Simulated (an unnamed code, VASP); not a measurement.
Rh: VASP beside the unnamed code

File POSCAR:

```
Rh
1.0
    2.9358024704      0.0000000000      0.0000000000
   -1.4679012352      2.3650972278      0.0000000000
    0.0000000000      0.0000000000      4.4284890000
Rh
2
Direct
    0.6666666667      0.3333333333      0.7500000000
    0.3333333333      0.6666666667      0.2500000000
```

File INCAR.step1:

```
PREC = Accurate
ENCUT = 520
ISMEAR = 0
SIGMA = 0.15
LREAL = False
LASPH = True
NELM = 80
NBANDS = 22
GGA = PE
ALGO = Normal
EDIFF = 1E-4
LWAVE = True
LCHARG = False
```

File INCAR.step2:

```
PREC = Accurate
ENCUT = 520
EDIFF = 1E-6
ISMEAR = 0
SIGMA = 0.15
LREAL = False
LASPH = True
NELM = 80
ALGO = Normal
ISIF = 2
LWAVE = False
LCHARG = True
METAGGA = R2SCAN
LMIXTAU = True
LELF = True
LVHAR = True
NBANDS = 22
ISTART = 1
```

File KPOINTS:

```
Automatic mesh
0
Gamma
  18 18 12
```

Input for the unnamed code:

```yaml
crystal:
  lattice:
    - [2.9358024704, 0.0, 0.0]
    - [-1.4679012352, 2.3650972278, 0.0]
    - [0.0, 0.0, 4.428489]
  atoms:
    - { symbol: Rh, position: [0.6666666667, 0.3333333333, 0.75] }
    - { symbol: Rh, position: [0.3333333333, 0.6666666667, 0.25] }
basis:
  ecutwfc: 500
kpoints:
  mp_grid: { grid: [18, 18, 12] }
hamiltonian:
  xc: r2scan
scf:
  occupations: { method: gaussian, width: 0.15 }
output:
  forces: true
  stress: true
  eigenvalues: true
```

Change from the starting cell: strain +0.0750 x Voigt [1, 0, 0, 0, 0, 0], atoms carried along.

Alike in both runs: task single point; functional r2SCAN; k mesh 18 × 18 × 12; occupations gaussian, width 0.15 eV; no spin polarisation.

```csv
,VASP,unnamed code
version,VASP 6.6.1,unnamed code
potentials or method,"VASP PAW PBE potentials, release 64 (Rh_pv)","scalar-relativistic, plane waves, PAW"
plane-wave cutoff (eV),520,500
valence electrons in the cell,30,34
```

The unnamed code gave:

- gap on the k mesh at the Fermi level (eV): none
- pressure (GPa): -22.1
- traceless stress, the component that is largest in VASP (GPa): -5.73
- rms of the force components (eV/Å): 0.062

**Question.** Which values does VASP return?

**Answer.** gap on the k mesh at the Fermi level (eV): none; pressure (GPa): -21.4; traceless stress, the component that is largest in VASP (GPa): -5.86; rms of the force components (eV/Å): 0.064.

VASP's potentials were made for PBE, not for r2SCAN. Atom by atom the forces differ by 0.002 eV/Å (rms over components). A gap of «none» marks a metal or a gap that the smearing closes. With one functional, cell and mesh, what is left measures potentials, basis and numerics. VASP's potentials hold 30 valence electrons a cell and the unnamed code's 34, so a difference there can come from the potentials and not from the codes.

Time and hardware:

|  | VASP | unnamed code |
| --- | --- | --- |
| wall time | not given | 42 s |
| run on | 1 core | 1 thread |
| processor | AMD EPYC 7R13 (Zen 3) | Arm Neoverse V2 |
| launch command | `mpirun -np 1 vasp_std > vasp.out` | `dft run input.yaml --threads 1 --pin off --max-ram 2560MiB --backend cpu --events-out ev --progress --plain --runs-dir out` |

Each run was timed once on a shared host, so it is rough. A run may also have computed things that aren't shown. The unnamed code was a development build. These times show the scale of the cost.
